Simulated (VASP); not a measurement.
# CoSi (P2_13) in VASP: single point with PBEsol

Aim: the single point of CoSi with PBEsol.

Program: VASP 6.6.1. These are calculated values, not measurements. Logs are shortened: lines on timing, memory, paths and dates and some standing lists are left out, and cuts for length are marked.

## 1. The cell of the first run

It takes space group P2_13 (No. 198, cubic). Conventional cell: a = 4.386 Å, b = 4.386 Å, c = 4.386 Å, α = 90.00°, β = 90.00°, γ = 90.00°. Co (site symmetry 3) has 7 Si at 2.30 to 2.40 Å and 6 Co at 2.70 Å within 3.0 Å. Si (site symmetry 3) has 7 Co at 2.30 to 2.40 Å and 6 Si at 2.71 Å within 3.0 Å.

## 2. Single point, PBEsol

INCAR

```
ALGO     = Normal         # electronic algorithm
EDIFF    = 1E-6           # SCF threshold, eV
ENCUT    = 600            # plane-wave cutoff, eV
GGA      = PS             # functional
GGA_COMPAT= False        
ISIF     = 2              # what is computed and relaxed
ISMEAR   = 0              # smearing method
LASPH    = True           # aspherical terms in the spheres
LCHARG   = False          # write CHGCAR
LREAL    = False          # projectors in reciprocal space
LWAVE    = False          # write WAVECAR
NBANDS   = 36             # bands
NELM     = 120            # most SCF steps
PREC     = Accurate       # precision mode
SIGMA    = 0.1            # smearing width, eV
```

KPOINTS

```
k-points
0
Gamma
  8 8 8
```

POSCAR

```
CoSi
1.0
    4.3858255811      0.0000000000      0.0000000000
    0.0000000000      4.3858255811      0.0000000000
    0.0000000000      0.0000000000      4.3858255811
Co Si
4 4
Direct
    0.8543555341      0.8543555341      0.1456444659
    0.1456444659      0.3543555341      0.3543555341
    0.6456444659      0.1456444659      0.6456444659
    0.3543555341      0.6456444659      0.8543555341
    0.1566711557      0.1566711557      0.8433288443
    0.8433288443      0.6566711557      0.6566711557
    0.3433288443      0.8433288443      0.3433288443
    0.6566711557      0.3433288443      0.1566711557
```

Potentials or basis: VASP PAW PBE potentials, release 64 (Co, Si).

Started as:

```bash
cat potpaw_PBE.64/Co/POTCAR potpaw_PBE.64/Si/POTCAR > POTCAR
mpirun -np 1 vasp_std > vasp.out
```

OUTCAR:

```text
EDIFF = 1E-6
   ENCUT = 600
   GGA = PS
   ISIF = 2
   ISMEAR = 0
   LASPH = True
   LREAL = False
   NELM = 120
   PREC = Accurate

 ion  position               nearest neighbor table
   1  0.854  0.854  0.146-   5 2.30   7 2.31   6 2.31   8 2.31   6 2.40   8 2.40   7 2.40   2 2.70
                             2 2.70   3 2.70   4 2.70   4 2.70   3 2.70
   2  0.146  0.354  0.354-   6 2.30   8 2.31   7 2.31   5 2.31   8 2.40   5 2.40   7 2.40   1 2.70
                             1 2.70   3 2.70   4 2.70   4 2.70   3 2.70
   3  0.646  0.146  0.646-   7 2.30   5 2.31   6 2.31   8 2.31   6 2.40   8 2.40   5 2.40   4 2.70
                             4 2.70   1 2.70   1 2.70   2 2.70   2 2.70
   4  0.354  0.646  0.854-   8 2.30   6 2.31   7 2.31   5 2.31   5 2.40   7 2.40   6 2.40   3 2.70
                             3 2.70   2 2.70   1 2.70   1 2.70   2 2.70
   5  0.157  0.157  0.843-   1 2.30   3 2.31   2 2.31   4 2.31   2 2.40   4 2.40   3 2.40   8 2.71
                             7 2.71   6 2.71   6 2.71   7 2.71   8 2.71
   6  0.843  0.657  0.657-   2 2.30   4 2.31   3 2.31   1 2.31   4 2.40   1 2.40   3 2.40   8 2.71
                             5 2.71   8 2.71   7 2.71   5 2.71   7 2.71
   7  0.343  0.843  0.343-   3 2.30   1 2.31   2 2.31   4 2.31   2 2.40   4 2.40   1 2.40   5 2.71
                             6 2.71   8 2.71   5 2.71   8 2.71   6 2.71
   8  0.657  0.343  0.157-   4 2.30   2 2.31   3 2.31   1 2.31   1 2.40   3 2.40   2 2.40   7 2.71
                             5 2.71   6 2.71   7 2.71   6 2.71   5 2.71

  LATTYP: Found a simple cubic cell.
 ALAT       =     4.3858255811

  Lattice vectors:

 A1 = (   4.3858255811,   0.0000000000,   0.0000000000)
 A2 = (   0.0000000000,   4.3858255811,   0.0000000000)
 A3 = (   0.0000000000,   0.0000000000,   4.3858255811)

Analysis of symmetry for initial positions (statically):
=====================================================================
 Subroutine PRICEL returns:
 Original cell was already a primitive cell.

 Routine SETGRP: Setting up the symmetry group for a
 simple cubic supercell.

 Subroutine GETGRP returns: Found 12 space group operations
 (whereof  3 operations were pure point group operations)
 out of a pool of 48 trial point group operations.

The static configuration has the point symmetry C_3 .
 The point group associated with its full space group is T   .

Analysis of symmetry for dynamics (positions and initial velocities):
=====================================================================
 Subroutine PRICEL returns:
 Original cell was already a primitive cell.

 Routine SETGRP: Setting up the symmetry group for a
 simple cubic supercell.

 Subroutine GETGRP returns: Found 12 space group operations
 (whereof  3 operations were pure point group operations)
 out of a pool of 48 trial point group operations.

The dynamic configuration has the point symmetry C_3 .
 The point group associated with its full space group is T   .

 Subroutine INISYM returns: Found 12 space group operations
 (whereof  3 operations are pure point group operations),
 and found     1 'primitive' translations

----------------------------------------------------------------------------------------

                                     Primitive cell

  volume of cell :      84.3634

  direct lattice vectors                    reciprocal lattice vectors
     4.385825581  0.000000000  0.000000000     0.228007243  0.000000000  0.000000000
     0.000000000  4.385825581  0.000000000     0.000000000  0.228007243  0.000000000
     0.000000000  0.000000000  4.385825581     0.000000000  0.000000000  0.228007243

  length of vectors
     4.385825581  4.385825581  4.385825581     0.228007243  0.228007243  0.228007243

  position of ions in fractional coordinates (direct lattice)
     0.854355534  0.854355534  0.145644466
     0.145644466  0.354355534  0.354355534
     0.645644466  0.145644466  0.645644466
     0.354355534  0.645644466  0.854355534
     0.156671156  0.156671156  0.843328844
     0.843328844  0.656671156  0.656671156
     0.343328844  0.843328844  0.343328844
     0.656671156  0.343328844  0.156671156

  ion indices of the primitive-cell ions
   primitive index   ion index
                 1           1
                 2           2
                 3           3
                 4           4
                 5           5
                 6           6
                 7           7
                 8           8

----------------------------------------------------------------------------------------

 KPOINTS: k-points

Automatic generation of k-mesh.
 Grid dimensions read from file:
 generate k-points for:    8    8    8

 Generating k-lattice:

  Cartesian coordinates                     Fractional coordinates (reciprocal lattice)
     0.028500905  0.000000000  0.000000000     0.125000000  0.000000000  0.000000000
     0.000000000  0.028500905  0.000000000     0.000000000  0.125000000  0.000000000
     0.000000000  0.000000000  0.028500905     0.000000000  0.000000000  0.125000000

  Length of vectors
     0.028500905  0.028500905  0.028500905

  Shift w.r.t. Gamma in fractional coordinates (k-lattice)
     0.000000000  0.000000000  0.000000000

 Subroutine IBZKPT returns following result:
 ===========================================

 Found     45 irreducible k-points:

 Following reciprocal coordinates:
            Coordinates               Weight
  0.000000  0.000000  0.000000      1.000000
  0.125000  0.000000  0.000000      6.000000
  0.250000  0.000000  0.000000      6.000000
  0.375000  0.000000  0.000000      6.000000
  0.500000  0.000000  0.000000      3.000000
  0.125000  0.125000  0.000000     12.000000
[... 16 lines left out ...]
  0.250000  0.125000  0.125000     24.000000
  0.375000  0.125000  0.125000     24.000000
 [... further k-points ...]
   k-points           NKPTS =     45   k-points in BZ     NKDIM =     45   number of bands    NBANDS=     36
   number of dos      NEDOS =    301   number of ions     NIONS =      8
   total plane-waves  NPLWV =  46656
   dimension x,y,z NGX =    36 NGY =   36 NGZ =   36
   dimension x,y,z NGXF=    72 NGYF=   72 NGZF=   72
   ions per type =               4   4
   NGX,Y,Z   is equivalent  to a cutoff of  13.65, 13.65, 13.65 a.u.
   NGXF,Y,Z  is equivalent  to a cutoff of  27.29, 27.29, 27.29 a.u.
 SYSTEM =  unknown system
   PREC   = accura    normal or accurate (medium, high low for compatibility)
   ISTART =      0    job   : 0-new  1-cont  2-samecut
   ICHARG =      2    charge: 1-file 2-atom 10-const
   ISPIN  =      1    spin polarized calculation?
   LNONCOLLINEAR =      F non collinear calculations
   LSORBIT =      F    spin-orbit coupling
   LASPH  =      T    aspherical Exc in radial PAW
   ENCUT  =  600.0 eV  44.10 Ry    6.64 a.u.   8.76  8.76  8.76*2*pi/ulx,y,z
   NELM   =    120;   NELMIN=  2; NELMDL= -5     # of ELM steps
   EDIFF  = 0.1E-05   stopping-criterion for ELM
   LREAL  =      F    real-space projection
   EDIFFG = 0.1E-04   stopping-criterion for IOM
   NSW    =      0    number of steps for IOM
   IBRION =     -1    ionic relax: 0-MD 1-quasi-New 2-CG
   NFREE  =      0    steps in history (QN), initial steepest desc. (CG)
   ISIF   =      2    stress and relaxation
   ISYM   =      2    0-nonsym 1-usesym 2-fastsym
   POTIM  = 0.5000    time-step for ionic-motion
   TEBEG  =    0.0;   TEEND  =   0.0 temperature during run
   PSTRESS=    0.0 pullay stress
   NELECT =      52.0000    total number of electrons
   NUPDOWN=      -1.0000    fix difference up-down
   EMIN   =  10.00;   EMAX   =-10.00  energy-range for DOS
   EFERMI =   0.00;   METHOD = LEGACY
   ISMEAR =     0;   SIGMA  =   0.10  broadening in eV -4-tet -1-fermi 0-gaus
   EFERMI_NEDOS =   21; number of points for ismear=-14 and -15
   IALGO  =     38    algorithm
   IMIX   =      4    mixing-type and parameters
     AMIX     =   0.40;   BMIX     =  1.00
     AMIX_MAG =   1.60;   BMIX_MAG =  1.00
  volume/ion in A,a.u.               =      10.55        71.16
  Fermi-wavevector in a.u.,A,eV,Ry     =   1.393236  2.632834 26.410346  1.941106
  Thomas-Fermi vector in A             =   2.516901
   LORBIT       =      0    0 simple, 1 ext, 2 COOP (PROOUT), +10 PAW based schemes
   GGA     = PS    functional components
   LHFCALC =     F    Hartree Fock is set to
   AEXX    =    0.0000 exact exchange contribution
   IVDW    =     0    specifies the selected vdW correction
   LEPSILON=     F    determine dielectric tensor
   LRPA    =     F    only Hartree local field effects (RPA)
 non-spin polarized calculation
 Gauss-broadening in eV      SIGMA  =   0.10
  energy-cutoff  :      600.00
  volume of cell :       84.36
 maximum number of plane-waves:      2841
   NGX = 17   NGY = 17   NGZ = 17

 number of electron      51.9999987 magnetization

 Free energy of the ion-electron system (eV)
  ---------------------------------------------------
  ext. energy  EPLUGINS =         0.00000000
  ---------------------------------------------------
  free energy    TOTEN  =       -59.82683150 eV

  energy without entropy =      -59.82048034  energy(sigma->0) =      -59.82365592

 E-fermi :  12.4847     XC(G=0): -13.1293

 val. band max:       12.4677268518   @ k =   0.5000   0.5000   0.3750
 cond. band min:      12.6124918711   @ k =   0.3750   0.3750   0.3750
 fundamental gap:      0.1447650193
 Fermi energy:        12.4846577844

 k-point     1 :       0.0000    0.0000    0.0000
  band No.  band energies     occupation
      1      -1.4552      2.00000
      2       4.1580      2.00000
      3       4.1580      2.00000
      4       4.1580      2.00000
      5       6.8347      2.00000
      6       6.8347      2.00000
[... 28 lines left out ...]
     35      16.1711      0.00000
     36      17.4107      0.00000

 k-point     2 :       0.1250    0.0000    0.0000
  band No.  band energies     occupation
      1      -1.3359      2.00000
      2       3.3533      2.00000
      3       4.2326      2.00000
      4       4.7346      2.00000
      5       6.3933      2.00000
      6       6.9058      2.00000
[... 28 lines left out ...]
     35      16.6201      0.00000
     36      17.8783      0.00000
[... 817 lines left out ...]
     35      17.1280      0.00000
     36      17.7074      0.00000

 k-point    24 :       0.3750    0.1250    0.1250
  band No.  band energies     occupation
      1      -0.1771      2.00000
      2       1.5061      2.00000
      3       4.1816      2.00000
      4       5.1492      2.00000
      5       5.9384      2.00000
      6       6.6991      2.00000
[... 28 lines left out ...]
     35      17.4177      0.00000
     36      18.3077      0.00000

 [... further k-points ...]
[... 5 lines left out ...]
  --------------------------------------------------------------------------------------
  -------------------------------------------------------------------------------------
  Total        0.0706824      0.0706824      0.0706824     -0.0000000      0.0000000     -0.0000000
  in kB        1.3423560      1.3423560      1.3423560     -0.0000000      0.0000000     -0.0000000
  external PRESSURE =       1.3423560 kB  Pullay stress =       0.0000000 kB

 VOLUME and BASIS-vectors are now :
 -----------------------------------------------------------------------------
  energy-cutoff  :      600.00
  volume of cell :       84.36
      direct lattice vectors                 reciprocal lattice vectors
     4.385825581  0.000000000  0.000000000     0.228007243  0.000000000  0.000000000
     0.000000000  4.385825581  0.000000000     0.000000000  0.228007243  0.000000000
     0.000000000  0.000000000  4.385825581     0.000000000  0.000000000  0.228007243

 POSITION                                       TOTAL-FORCE (eV/Angst)
 -----------------------------------------------------------------------------------
      3.74705      3.74705      0.63877        -0.004893     -0.004893      0.004893
      0.63877      1.55414      1.55414         0.004893     -0.004893     -0.004893
      2.83168      0.63877      2.83168         0.004893      0.004893      0.004893
      1.55414      2.83168      3.74705        -0.004893      0.004893     -0.004893
      0.68713      0.68713      3.69869         0.000417      0.000417     -0.000417
      3.69869      2.88005      2.88005        -0.000417      0.000417      0.000417
      1.50578      3.69869      1.50578        -0.000417     -0.000417     -0.000417
      2.88005      1.50578      0.68713         0.000417     -0.000417      0.000417
 -----------------------------------------------------------------------------------
    total drift:                                0.000000      0.000000      0.000000

  FREE ENERGIE OF THE ION-ELECTRON SYSTEM (eV)
  ---------------------------------------------------
  free  energy   TOTEN  =       -59.8268314966 eV

  energy  without entropy=      -59.8204803394  energy(sigma->0) =      -59.82365592
```

Run time: 2.6 min. Hardware: 1 thread of Intel Xeon 8481C, shared host; peak memory 0.28 GiB.

What came out:

```yaml
Free_energy: -59.8268 eV
Pressure: 0.1 GPa
Largest_force: 0.008 eV/Å
Band_gap_on_the_k_mesh: zero (bands 26 and 27 overlap by 0.23 eV)
```

Forces on the atoms (eV/Å):
```
Co  -0.005 -0.005  0.005
Co   0.005 -0.005 -0.005
Co   0.005  0.005  0.005
Co  -0.005  0.005 -0.005
Si   0.000  0.000  0.000
Si   0.000  0.000  0.000
Si   0.000  0.000  0.000
Si   0.000  0.000  0.000
```

Levels at points of the mesh, in eV from the Fermi level:
| k point | band 24 | band 25 | band 26 | band 27 | band 28 | band 29 |
| --- | --- | --- | --- | --- | --- | --- |
| (0.00, 0.00, 0.00) | -0.82 | -0.02 | -0.02 | -0.02 | 2.64 | 2.64 |
| (0.50, 0.00, 0.00) | -0.69 | -0.52 | -0.52 | 1.03 | 1.03 | 1.59 |
| (0.50, 0.50, 0.00) | -1.05 | -0.05 | -0.05 | 0.61 | 0.61 | 2.12 |
| (0.50, 0.50, 0.50) | -1.29 | -0.24 | -0.24 | -0.24 | -0.24 | 5.61 |

Caveat: the PAW data sets were made with another functional, which shifts forces and pressure a little. Spin polarisation is off, so any magnetic state and its effect on volume and gap are missing.

The gap in the log of VASP goes by the Fermi energy; the results here count the filled bands.